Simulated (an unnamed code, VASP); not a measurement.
**Two plane-wave programs on Al2O5**

```
CELL_PARAMETERS angstrom
3.75281 0.00000 0.00000
0.00000 11.43480 0.00000
0.00000 0.00000 3.72597
ATOMIC_POSITIONS crystal
Al 0.50000 0.35258 0.82538
Al 0.50000 0.64742 0.82538
Al 0.00000 0.85258 0.17462
Al 0.00000 0.14742 0.17462
O 0.50000 0.32089 0.32263
O 0.50000 0.67911 0.32263
O 0.50000 0.50000 0.78557
O 0.00000 0.30182 0.83183
O 0.00000 0.69818 0.83183
O 0.00000 0.82089 0.67737
O 0.00000 0.17911 0.67737
O 0.00000 0.00000 0.21443
O 0.50000 0.80182 0.16817
O 0.50000 0.19818 0.16817
```

Alike in both runs: functional PBE; k mesh 6 × 2 × 6; occupations gaussian, width 0.1 eV; no spin polarisation.

The unnamed code relaxed the structure, and its values are those at the end. VASP's run is a single point on that final structure, the one shown.

```csv
,VASP,unnamed code
version,VASP 6.6.1,unnamed code
potentials or method,"VASP PAW PBE potentials, release 64 (Al, O)","scalar-relativistic, plane waves, PAW"
plane-wave cutoff (eV),600,420
valence electrons in the cell,72,72
```

|  | VASP | unnamed code | unnamed code less VASP |
| --- | --- | --- | --- |
| gap on the k mesh at the Fermi level (eV) | 2.84 | 2.88 | +0.037 |
| least direct gap on the mesh (eV) | 2.85 | 2.88 | +0.038 |
| pressure (GPa) | 0.0 | 0.1 | +0.10 |
| rms of the force components (eV/Å) | 0.067 | 0.011 | -0.0556 |

Cost of the runs:

- unnamed code: 19 s of wall time on 1 thread of an Intel Xeon 6975P-C (Granite Rapids), started by `dft run input.yaml --threads 1 --pin off --max-ram 2560MiB --backend cpu --events-out ev --progress --plain --runs-dir out`.

Each run was timed once on a host shared with other jobs, which can slow it. The unnamed code's time covers its whole relaxation, of 2 steps. The unnamed code was a development build. These times show the scale of the cost.
